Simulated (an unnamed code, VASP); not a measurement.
## CsPbCl3 in VASP and in the unnamed code

The input POSCAR:

```
CsPbCl3
1.0
    3.9321785587      2.2702443494      3.2104153794
   -3.9321785587      2.2702443494      3.2104153794
    0.0000000000     -4.5404886988      3.2104153794
Cs Pb Cl
1 1 3
Direct
    0.5000000000      0.5000000000      0.5000000000
    0.0000000000      0.0000000000      0.0000000000
    0.5000000000      0.0000514085      0.9999485915
    0.0000514085      0.9999485915      0.5000000000
    0.9999485915      0.5000000000      0.0000514085
```

INCAR.step1

```
  PREC = Accurate
  ENCUT = 520
  ISMEAR = 0
  SIGMA = 0.01
  LREAL = F
  LASPH = T
  NELM = 60
  NBANDS = 30
  GGA = PE
  ALGO = Normal
  EDIFF = 1E-4
  LWAVE = T
  LCHARG = F
```

INCAR.step2

```
  PREC = Accurate
  ENCUT = 520
  EDIFF = 1E-6
  ISMEAR = 0
  SIGMA = 0.01
  LREAL = F
  LASPH = T
  NELM = 60
  ALGO = Normal
  ISIF = 2
  LWAVE = F
  LCHARG = F
  METAGGA = R2SCAN
  LMIXTAU = T
  NBANDS = 30
  ISTART = 1
```

KPOINTS

```
Automatic mesh
0
Gamma
  4 4 4
```

Input for the unnamed code:

```yaml
crystal:
  lattice:
    - [3.9321785587, 2.2702443494, 3.2104153794]
    - [-3.9321785587, 2.2702443494, 3.2104153794]
    - [0.0, -4.5404886988, 3.2104153794]
  atoms:
    - { symbol: Cs, position: [0.5, 0.5, 0.5] }
    - { symbol: Pb, position: [0.0, 0.0, 0.0] }
    - { symbol: Cl, position: [0.5, 5.14085e-05, 0.9999485915] }
    - { symbol: Cl, position: [5.14085e-05, 0.9999485915, 0.5] }
    - { symbol: Cl, position: [0.9999485915, 0.5, 5.14085e-05] }
kpoints:
  mp_grid: { grid: [4, 4, 4] }
hamiltonian:
  xc: r2scan
scf:
  occupations: { method: fixed }
  n_extra_bands: 5
output:
  forces: true
  stress: true
  eigenvalues: true
```

Alike in both runs: task single point; functional r2SCAN; k mesh 4 × 4 × 4; no spin polarisation.

|  | VASP | unnamed code |
| --- | --- | --- |
| version | VASP 6.6.1 | unnamed code |
| potentials or method | VASP PAW PBE potentials, release 64 (Cs_sv, Pb_d, Cl) | plane waves, PAW |
| plane-wave cutoff (eV) | 520 | 500 |
| occupations | gaussian, width 0.01 eV | fixed |
| valence electrons in the cell | 44 | 44 |

The unnamed code gave:

```
gap on the k mesh at the Fermi level (eV) : 2.17
pressure (GPa)                            : 1.8
```

**Question.** Which values does VASP return?

**Answer.** gap on the k mesh at the Fermi level (eV): 2.19; pressure (GPa): 1.8.

VASP's potentials were made for PBE, not for r2SCAN.

Spin-orbit coupling is off throughout.

Time and hardware:

- unnamed code: 8.8 s of wall time on 2 threads of an Arm Neoverse V1, started by `dft run input.yaml --threads 2 --pin off --max-ram 3686MiB --backend cpu --events-out ev --progress --plain --runs-dir out`.

Each run was timed once on a shared host, so it is rough. A run may also have computed things that aren't shown. The unnamed code was a development build. These times show the scale of the cost.
